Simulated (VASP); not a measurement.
A run of VASP 6.6.1 is set up as follows.

Contents of INCAR:

```
SYSTEM = Na
  ALGO = Normal
  EDIFF = 1E-6
  EDIFFG = -0.02
  ENCUT = 600
  GGA = PS
  IBRION = 2
  ISIF = 3
  ISMEAR = 1
  LASPH = .TRUE.
  LCHARG = .FALSE.
  LREAL = .FALSE.
  LWAVE = .FALSE.
  NELM = 60
  NSW = 60
  PREC = Accurate
  SIGMA = 0.1
```

Contents of KPOINTS:

```
k-points
0
G
  4 4 4
  0 0 0
```

Contents of POSCAR:

```
Na
1.0
    5.3900000000      0.0000000000      0.0000000000
    0.0000000000      5.3900000000      0.0000000000
    0.0000000000      0.0000000000      5.3900000000
Na
4
Direct
    0.0000000000      0.0000000000      0.0000000000
    0.0000000000      0.5000000000      0.5000000000
    0.5000000000      0.0000000000      0.5000000000
    0.5000000000      0.5000000000      0.0000000000
```

Potentials or basis: VASP PAW PBE potentials, release 64 (Na_pv).

Command:

```bash
$ cat potpaw_PBE.64/Na_pv/POTCAR > POTCAR
$ mpirun -np 1 vasp_std > vasp.out
```

Q: Predict the relaxed cell.

A: a = 5.274 Å, b = 5.274 Å, c = 5.274 Å, α = 90.00°, β = 90.00°, γ = 90.00°.

Q: Predict the relaxed volume.

A: 36.67 Å³/atom.

Step by step:
```tsv
step	energy change (eV)	largest force (eV/Å)	pressure (GPa)	volume (Å³)
1	0.0000	0.0000	-0.47	156.59
2	-0.0069	0.0000	-0.38	153.99
3	-0.0167	0.0000	-0.05	146.67
```

Caveat: the PAW data sets were made with another functional, which shifts forces and pressure a little.

Cost: the PBEsol cell relaxation behind this (4 atoms in its input) took 90 s of wall time on one MPI rank of Intel Xeon 6975P-C (Granite Rapids). The host was shared with other jobs.
